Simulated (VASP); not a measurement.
# Ga16N16O (a cell with a defect) in VASP: single point with PBE

Aim: the single point of Ga16N16O (a cell with a defect) with PBE.

All numbers are computed with VASP 6.6.1; they aren't measurements. Logs are shortened: lines on timing, memory, paths and dates and some standing lists are left out, and cuts for length are marked.

**1. The cell of the first run**

The cell holds a defect, 33 atoms: a = 6.437 Å, b = 6.437 Å, c = 10.487 Å, α = 90.00°, β = 90.00°, γ = 120.00°.

**2. Single point, PBE**

INCAR

```
PREC = Accurate ; ENCUT = 520
EDIFF = 1E-6 ; ISMEAR = -1
SIGMA = 0.01 ; LREAL = Auto
LASPH = T ; NELM = 100
ALGO = Normal ; ISIF = 2
LWAVE = F ; LCHARG = T
GGA = PE ; LELF = T
LVHAR = T ; NBANDS = 169
NELECT = 296.0
```

KPOINTS

```
Automatic mesh
0
Gamma
  2 2 2
  0.5 0.5 0.5
```

POSCAR

```
Ga16N16O
1.0
    6.4372426900      0.0000000000      0.0000000000
   -3.2186213500      5.5748157000      0.0000000000
    0.0000000000      0.0000000000     10.4870679900
Ga N O
16 16 1
Direct
    0.3283714500      0.1636110800      0.2507628900
    0.1656309000      0.3347987600      0.5050262900
    0.3449520500      0.1708702700      0.7585295300
    0.1591141400      0.3203626400      0.9911424800
    0.3345525900      0.6659959100      0.2471305400
    0.1662677300      0.8352780200      0.5046035300
    0.3353480100      0.6662387400      0.7546023700
    0.1613781000      0.8413356200      0.9909544100
    0.8364762300      0.1634626500      0.2505707600
    0.6659185600      0.3352977800      0.4984229100
    0.8310990300      0.1697994700      0.7595524900
    0.6675733200      0.3337685300      1.0182790700
    0.8374543500      0.6721669100      0.2508271500
    0.6663009500      0.8353111600      0.5050272600
    0.8314891200      0.6567862500      0.7582193800
    0.6805174900      0.8396616400      0.9909450600
    0.3297862500      0.1667084000      0.4399098900
    0.1667587000      0.3332514500      0.1890733600
    0.3852245000      0.1944334400      0.9372889700
    0.1676820900      0.3319352800      0.6912818600
    0.3333045500      0.6679311800      0.4396091600
    0.1679096900      0.8333907600      0.1894203200
    0.3341523300      0.6665929300      0.9397593100
    0.1680453800      0.8341364400      0.6905814000
    0.8343032900      0.1666690200      0.4398277100
    0.6668884900      0.3337494000      0.2032412900
    0.8062533800      0.1894410900      0.9382617100
    0.6688605700      0.3329174400      0.6807781100
    0.8348078400      0.6714751200      0.4398683200
    0.6673527000      0.8329829200      0.1890576100
    0.8098107500      0.6154636900      0.9367353900
    0.6698005400      0.8338201100      0.6912351100
   -0.0002234100      0.0011597900     -0.0580245400
```

Potentials or basis: VASP PAW PBE potentials, release 64 (Ga_d, N, O).

Launch:

```console
$ cat potpaw_PBE.64/Ga_d/POTCAR potpaw_PBE.64/N/POTCAR potpaw_PBE.64/O/POTCAR > POTCAR
$ mpirun -np 1 vasp_std > vasp.out
```

OUTCAR:

```text
PREC = Accurate
   ENCUT = 520
   EDIFF = 1E-6
   ISMEAR = -1
   LREAL = Auto
   LASPH = T
   NELM = 100
   ISIF = 2
   GGA = PE
   NELECT = 296.0

 ion  position               nearest neighbor table
   1  0.328  0.164  0.251-  22 1.95  26 1.95  18 1.96  17 1.98
   2  0.166  0.335  0.505-  20 1.95  25 1.97  17 1.97  21 1.98
   3  0.345  0.171  0.759-  19 1.89  28 1.98  24 2.01  20 2.01
   4  0.159  0.320  0.991-  33 1.85  23 2.00  27 2.06  19 2.07  18 2.08
   5  0.335  0.666  0.247-  18 1.95  30 1.95  22 1.96  21 2.02
   6  0.166  0.835  0.505-  24 1.95  17 1.97  29 1.97  21 1.98
   7  0.335  0.666  0.755-  23 1.94  20 1.98  32 1.98  24 1.99
   8  0.161  0.841  0.991-  33 1.86  23 2.01  31 2.07  19 2.07  22 2.08
   9  0.836  0.163  0.251-  18 1.95  30 1.95  26 1.96  25 1.98
  10  0.666  0.335  0.498-  28 1.91  17 1.97  29 1.97  25 1.98
  11  0.831  0.170  0.760-  27 1.89  28 1.99  32 2.01  20 2.01
  12  0.668  0.334  0.018-  27 1.79  31 1.79  19 1.79  26 1.94
  13  0.837  0.672  0.251-  26 1.95  22 1.95  30 1.96  29 1.98
  14  0.666  0.835  0.505-  32 1.95  25 1.97  29 1.97  21 1.98
  15  0.831  0.657  0.758-  31 1.89  28 1.98  24 2.01  32 2.02
  16  0.681  0.840  0.991-  33 1.85  23 2.00  27 2.05  31 2.07  30 2.08
  17  0.330  0.167  0.440-   6 1.97  10 1.97   2 1.97   1 1.98
  18  0.167  0.333  0.189-   9 1.95   5 1.95   1 1.96   4 2.08
  19  0.385  0.194  0.937-  12 1.79   3 1.89   4 2.07   8 2.07
  20  0.168  0.332  0.691-   2 1.95   7 1.98  11 2.01   3 2.01
  21  0.333  0.668  0.440-  14 1.98   2 1.98   6 1.98   5 2.02
  22  0.168  0.833  0.189-   1 1.95  13 1.95   5 1.96   8 2.08
[... 8 lines left out ...]
  31  0.810  0.615  0.937-  12 1.79  15 1.89   8 2.07  16 2.07
  32  0.670  0.834  0.691-  14 1.95   7 1.98  11 2.01  15 2.02
  33  1.000  0.001  0.942-  16 1.85   4 1.85   8 1.86

  LATTYP: Found a hexagonal cell.
 ALAT       =     6.4372426900
 C/A-ratio  =     1.6291242221

  Lattice vectors:

 A1 = (   6.4372426900,   0.0000000000,   0.0000000000)
 A2 = (  -3.2186213500,   5.5748157000,   0.0000000000)
 A3 = (   0.0000000000,   0.0000000000,  10.4870679900)

Analysis of symmetry for initial positions (statically):
=====================================================================
 Subroutine PRICEL returns:
 Original cell was already a primitive cell.

 Routine SETGRP: Setting up the symmetry group for a
 hexagonal supercell.

 Subroutine GETGRP returns: Found  1 space group operations
 (whereof  1 operations were pure point group operations)
 out of a pool of 24 trial point group operations.

The static configuration has the point symmetry C_1 .

Analysis of symmetry for dynamics (positions and initial velocities):
=====================================================================
 Subroutine PRICEL returns:
 Original cell was already a primitive cell.

 Routine SETGRP: Setting up the symmetry group for a
 hexagonal supercell.

 Subroutine GETGRP returns: Found  1 space group operations
 (whereof  1 operations were pure point group operations)
 out of a pool of 24 trial point group operations.

The dynamic configuration has the point symmetry C_1 .

 Subroutine INISYM returns: Found  1 space group operations
 (whereof  1 operations are pure point group operations),
 and found     1 'primitive' translations

----------------------------------------------------------------------------------------

                                     Primitive cell

  volume of cell :     376.3436

  direct lattice vectors                    reciprocal lattice vectors
     6.437242690  0.000000000  0.000000000     0.155346015  0.089689064  0.000000000
    -3.218621350  5.574815700  0.000000000     0.000000000  0.179378127  0.000000000
     0.000000000  0.000000000 10.487067990     0.000000000  0.000000000  0.095355537

  length of vectors
     6.437242690  6.437242693 10.487067990     0.179378127  0.179378127  0.095355537

  position of ions in fractional coordinates (direct lattice)
     0.328371450  0.163611080  0.250762890
     0.165630900  0.334798760  0.505026290
     0.344952050  0.170870270  0.758529530
     0.159114140  0.320362640  0.991142480
     0.334552590  0.665995910  0.247130540
     0.166267730  0.835278020  0.504603530
[... 25 lines left out ...]
     0.669800540  0.833820110  0.691235110
     0.999776590  0.001159790  0.941975460

  ion indices of the primitive-cell ions
   primitive index   ion index
                 1           1
                 2           2
                 3           3
                 4           4
                 5           5
                 6           6
[... 25 lines left out ...]
                32          32
                33          33

----------------------------------------------------------------------------------------

 KPOINTS: Automatic mesh

Automatic generation of k-mesh.
 Grid dimensions read from file:
 generate k-points for:    2    2    2

 Generating k-lattice:

  Cartesian coordinates                     Fractional coordinates (reciprocal lattice)
     0.077673008  0.044844532  0.000000000     0.500000000 -0.000000000  0.000000000
     0.000000000  0.089689064  0.000000000     0.000000000  0.500000000  0.000000000
     0.000000000  0.000000000  0.047677769     0.000000000  0.000000000  0.500000000

  Length of vectors
     0.089689064  0.089689064  0.047677769

  Shift w.r.t. Gamma in fractional coordinates (k-lattice)
     0.500000000  0.500000000  0.500000000

 Subroutine IBZKPT returns following result:
 ===========================================

 Found     12 irreducible k-points:

 Following reciprocal coordinates:
            Coordinates               Weight
  0.250000  0.250000  0.250000      2.000000
 -0.250000  0.500000  0.250000      2.000000
  0.500000  0.250000  0.250000      2.000000
 -0.250000 -0.250000  0.250000      2.000000
  0.250000  0.500000  0.250000      2.000000
  0.500000 -0.250000  0.250000      2.000000
 -0.250000  0.250000  0.250000      2.000000
 -0.250000  0.000000  0.250000      2.000000
  0.000000 -0.250000  0.250000      2.000000
  0.250000 -0.250000  0.250000      2.000000
  0.250000  0.000000  0.250000      2.000000
  0.000000  0.250000  0.250000      2.000000
   k-points           NKPTS =     12   k-points in BZ     NKDIM =     12   number of bands    NBANDS=    169
   number of dos      NEDOS =    301   number of ions     NIONS =     33
   total plane-waves  NPLWV = 184320
   dimension x,y,z NGX =    48 NGY =   48 NGZ =   80
   dimension x,y,z NGXF=    96 NGYF=   96 NGZF=  160
   ions per type =              16  16   1
   NGX,Y,Z   is equivalent  to a cutoff of  12.40, 12.40, 12.68 a.u.
   NGXF,Y,Z  is equivalent  to a cutoff of  24.79, 24.79, 25.36 a.u.
 SYSTEM =  unknown system
   PREC   = accura    normal or accurate (medium, high low for compatibility)
   ISTART =      0    job   : 0-new  1-cont  2-samecut
   ICHARG =      2    charge: 1-file 2-atom 10-const
   ISPIN  =      1    spin polarized calculation?
   LNONCOLLINEAR =      F non collinear calculations
   LSORBIT =      F    spin-orbit coupling
   LASPH  =      T    aspherical Exc in radial PAW
   ENCUT  =  520.0 eV  38.22 Ry    6.18 a.u.  11.97 11.97 19.50*2*pi/ulx,y,z
   NELM   =    100;   NELMIN=  2; NELMDL= -5     # of ELM steps
   EDIFF  = 0.1E-05   stopping-criterion for ELM
   LREAL  =      T    real-space projection
   EDIFFG = 0.1E-04   stopping-criterion for IOM
   NSW    =      0    number of steps for IOM
   IBRION =     -1    ionic relax: 0-MD 1-quasi-New 2-CG
   NFREE  =      0    steps in history (QN), initial steepest desc. (CG)
   ISIF   =      2    stress and relaxation
   ISYM   =      2    0-nonsym 1-usesym 2-fastsym
   POTIM  = 0.5000    time-step for ionic-motion
   TEBEG  =    0.0;   TEEND  =   0.0 temperature during run
   PSTRESS=    0.0 pullay stress
   NELECT =     296.0000    total number of electrons
   NUPDOWN=      -1.0000    fix difference up-down
   EMIN   =  10.00;   EMAX   =-10.00  energy-range for DOS
   EFERMI =   0.00;   METHOD = LEGACY
   ISMEAR =    -1;   SIGMA  =   0.01  broadening in eV -4-tet -1-fermi 0-gaus
   EFERMI_NEDOS =   21; number of points for ismear=-14 and -15
   IALGO  =     38    algorithm
   IMIX   =      4    mixing-type and parameters
     AMIX     =   0.40;   BMIX     =  1.00
     AMIX_MAG =   1.60;   BMIX_MAG =  1.00
  volume/ion in A,a.u.               =      11.40        76.96
  Fermi-wavevector in a.u.,A,eV,Ry     =   1.511160  2.855679 31.070344  2.283606
  Thomas-Fermi vector in A             =   2.621254
   LORBIT       =      0    0 simple, 1 ext, 2 COOP (PROOUT), +10 PAW based schemes
   GGA     = PE    functional components
   LHFCALC =     F    Hartree Fock is set to
   AEXX    =    0.0000 exact exchange contribution
   IVDW    =     0    specifies the selected vdW correction
   LEPSILON=     F    determine dielectric tensor
   LRPA    =     F    only Hartree local field effects (RPA)
 non-spin polarized calculation
  energy-cutoff  :      520.00
  volume of cell :      376.34
 maximum number of plane-waves:     10144
   NGX = 23   NGY = 23   NGZ = 39

 number of electron     296.0000014 magnetization

 Free energy of the ion-electron system (eV)
  ---------------------------------------------------
  ext. energy  EPLUGINS =         0.00000000
  ---------------------------------------------------
  free energy    TOTEN  =      -181.12990359 eV

  energy without entropy =     -181.12990339  energy(sigma->0) =     -181.12990349

 E-fermi :   7.9760     XC(G=0): -11.7043

 val. band max:        7.8411318426   @ k =  -0.2500  -0.2500   0.2500
 cond. band min:       8.1125907692   @ k =   0.2500  -0.2500   0.2500
 fundamental gap:      0.2714589266
 Fermi energy:         7.9759974348

 k-point     1 :       0.2500    0.2500    0.2500
  band No.  band energies     occupation
      1     -12.5021      2.00000
      2     -10.4637      2.00000
      3     -10.2585      2.00000
      4     -10.2003      2.00000
      5     -10.1707      2.00000
      6     -10.0747      2.00000
[... 152 lines left out ...]
    159      11.1189      0.00000
    160      11.2648      0.00000
[... 1791 lines left out ...]
    159      10.4127      0.00000
    160      10.5394      0.00000
 [bands above 160 left out]

------------------------ aborting loop because EDIFF is reached ----------------------------------------

  FORCE on cell =-STRESS in cart. coord.  units (eV):
  Direction    XX          YY          ZZ          XY          YZ          ZX
  --------------------------------------------------------------------------------------
  -------------------------------------------------------------------------------------
  Total       46.1606076     46.0823590     22.5528511     -0.0281861      0.0851237     -0.1561539
  in kB      196.5158653    196.1827440     96.0124505     -0.1199946      0.3623901     -0.6647815
  external PRESSURE =     162.9036866 kB  Pullay stress =       0.0000000 kB

 VOLUME and BASIS-vectors are now :
 -----------------------------------------------------------------------------
  energy-cutoff  :      520.00
  volume of cell :      376.34
      direct lattice vectors                 reciprocal lattice vectors
     6.437242690  0.000000000  0.000000000     0.155346015  0.089689064  0.000000000
    -3.218621350  5.574815700  0.000000000     0.000000000  0.179378127  0.000000000
     0.000000000  0.000000000 10.487067990     0.000000000  0.000000000  0.095355537

 POSITION                                       TOTAL-FORCE (eV/Angst)
 -----------------------------------------------------------------------------------
      1.58720      0.91210      2.62977        -0.029120      0.055984      0.052772
     -0.01138      1.86644      5.29625         0.046129     -0.032032      0.040244
      1.67057      0.95257      7.95475        -0.048383      0.044429      0.062772
     -0.00687      1.78596     10.39418         0.087052      0.136591      0.105578
      0.01001      3.71280      2.59167        -0.061431      0.042440      0.059502
     -1.61814      4.65652      5.29181         0.059591     -0.031782      0.037769
[... 25 lines left out ...]
      1.62792      4.64839      7.24903        -0.011859     -0.032744     -0.016901
      6.43207      0.00647      9.87856         0.371094     -0.220205     -0.149591
 -----------------------------------------------------------------------------------
    total drift:                               -0.002561      0.003666      0.007972

  FREE ENERGIE OF THE ION-ELECTRON SYSTEM (eV)
  ---------------------------------------------------
  free  energy   TOTEN  =      -181.1299035874 eV

  energy  without entropy=     -181.1299033942  energy(sigma->0) =     -181.12990349
```

Wall time 27 min (1 thread of AMD EPYC 7R13 (Zen 3), shared host); peak memory 0.71 GiB.

Results:

* Free energy: -181.1299 eV
* Largest force: 0.457 eV/Å

Forces in eV/Å, atoms in the order of the input:
```
Ga  -0.029  0.056  0.053
Ga   0.046 -0.032  0.040
Ga  -0.048  0.044  0.063
Ga   0.087  0.137  0.106
Ga  -0.061  0.042  0.060
Ga   0.060 -0.032  0.038
Ga  -0.035  0.023 -0.004
Ga   0.020 -0.020  0.044
Ga  -0.072  0.043  0.077
Ga   0.079 -0.044  0.068
Ga  -0.076  0.048  0.001
Ga  -0.045  0.009 -0.118
Ga  -0.055  0.008  0.052
Ga   0.061 -0.015  0.035
Ga  -0.069  0.025  0.055
Ga  -0.104 -0.136  0.126
N   -0.012  0.003 -0.069
N    0.033 -0.010 -0.094
N    0.011 -0.035  0.041
N   -0.005  0.010 -0.014
N   -0.015  0.001 -0.038
N    0.013 -0.020 -0.138
N   -0.047  0.015  0.016
N    0.036 -0.016  0.044
N    0.015 -0.014 -0.077
N    0.059 -0.030  0.041
N   -0.278  0.187 -0.016
N    0.008 -0.017 -0.139
N   -0.012  0.005 -0.052
N    0.016 -0.010 -0.099
N    0.062  0.027  0.066
N   -0.012 -0.033 -0.017
O    0.371 -0.220 -0.150
```

Levels at points of the mesh, in eV from the Fermi level:
```csv
k point,band 146,band 147,band 148,band 149,band 150,band 151
"(0.25, 0.25, 0.25)",-2.30,-1.21,-0.13,1.07,1.79,1.91
```

Caveat: the k points lie up to 0.56 Å⁻¹ apart; the cell carries a net charge on a neutralising background, which shifts energy and pressure; the cell is charged against a uniform background, so pressure and absolute levels hang on convention.
